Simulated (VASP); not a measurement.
## Bi2Se3: single point with r2SCAN

The system is Bi2Se3.

```
CELL_PARAMETERS angstrom
2.08021 1.20101 10.12523
-2.08021 1.20101 10.12523
0.00000 -2.40202 10.12523
ATOMIC_POSITIONS crystal
Bi 0.60317 0.60317 0.60317
Bi 0.39683 0.39683 0.39683
Se 0.78319 0.78319 0.78319
Se 0.00000 0.00000 0.00000
Se 0.21681 0.21681 0.21681
```

```json
{
 "Program": "VASP 6.6.1",
 "Task": "single point",
 "Functional": "r2SCAN",
 "Potentials or basis": "VASP PAW PBE potentials, release 64 (Bi_d, Se)",
 "Cutoff": "550 eV",
 "k mesh": "6 × 6 × 6",
 "Occupations": "gaussian, width 0.1 eV",
 "Spin": "no spin polarisation",
 "Dipole correction": "no",
 "Further INCAR settings": "ALGO = Normal; EDIFF = 1e-06; NBANDS = 32"
}
```

```yaml
Pressure: -0.8 GPa
Largest_force: 0.428 eV/Å
Band_gap_on_the_k_mesh: 0.79 eV
```

Forces on the atoms (eV/Å):
```
Bi   0.000  0.000 -0.428
Bi   0.000  0.000  0.428
Se   0.000  0.000 -0.381
Se   0.000  0.000  0.000
Se   0.000  0.000  0.381
```

Stress tensor (GPa, compression positive):
```
-0.68  0.00  0.00
 0.00 -0.68  0.00
 0.00  0.00 -1.18
```

Levels at points of the mesh, in eV from the valence-band top:
| k point | band 20 | band 21 | band 22 | band 23 | band 24 | band 25 | band 26 | band 27 | band 28 | band 29 |
| --- | --- | --- | --- | --- | --- | --- | --- | --- | --- | --- |
| (0.00, 0.00, 0.00) | -1.45 | -1.45 | -1.03 | -1.03 | 0.00 | 0.79 | 1.87 | 1.87 | 2.61 | 3.06 |
| (0.50, 0.00, 0.00) | -2.55 | -2.54 | -1.75 | -1.15 | -0.57 | 1.41 | 2.40 | 3.17 | 3.52 | 4.39 |
| (0.50, 0.50, 0.00) | -2.35 | -1.83 | -1.49 | -1.35 | -1.00 | 1.77 | 2.36 | 2.75 | 3.47 | 4.03 |
| (0.50, 0.50, 0.50) | -1.34 | -1.13 | -1.13 | -1.10 | -0.41 | 1.03 | 2.00 | 2.00 | 2.53 | 2.91 |

Run time: 61 min on 1 thread of Oxide Virtual Turin-like Processor, with other jobs on the host, peak memory 1.1 GiB.

Caveat: the PAW data sets were made with another functional, which shifts forces and pressure a little; spin-orbit coupling is left out, which moves the levels of the heavy elements. A k mesh can miss the band edges.
